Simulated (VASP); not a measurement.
Te2Mo:

```
CELL_PARAMETERS angstrom
3.54213 0.00000 0.00000
-1.77106 3.06757 0.00000
0.00000 0.00000 14.17664
ATOMIC_POSITIONS crystal
Te 0.33333 0.66667 0.62341
Te 0.66667 0.33333 0.12341
Te 0.33333 0.66667 0.87659
Te 0.66667 0.33333 0.37659
Mo 0.33333 0.66667 0.25000
Mo 0.66667 0.33333 0.75000
```

Base run:

- Program: VASP 6.6.1
- Functional: PBE
- Potentials or basis: VASP PAW PBE potentials, release 64 (Te, Mo_sv)
- Cutoff: 500 eV
- k mesh: 12 × 12 × 2
- Occupations: gaussian, width 0.01 eV
- Spin: no spin polarisation

Its results: band gap on the k mesh 0.82 eV (least direct gap 1.00 eV); pressure 1.9 GPa; largest force 0.213 eV/Å.

Q: The run is repeated on the same cell with these changes: functional from PBE to r2SCAN; cutoff from 500 eV to 550 eV. What comes out?

A: Band gap on the k mesh 0.93 eV (least direct gap 1.09 eV); pressure 1.3 GPa; largest force 0.008 eV/Å.

Caveats: spin-orbit coupling is left out, which moves the levels of the heavy elements; this functional lacks dispersion, which binds layers or chains, so the pressure and a relaxed spacing across them are unreliable (at least some runs); the PAW data sets were made with another functional, which shifts forces and pressure a little (at least some runs).

A k mesh can miss the band edges.

Wall time of the runs with 6 atoms in the input: PBE single point, 4.6 min; r2SCAN single point, 15 min. They ran on one MPI rank of virtual AMD Turin. Launch command: `mpirun -np 1 vasp_std > vasp.out`. The times give a sense of scale, and aren't a controlled comparison. The hosts were shared with other jobs.
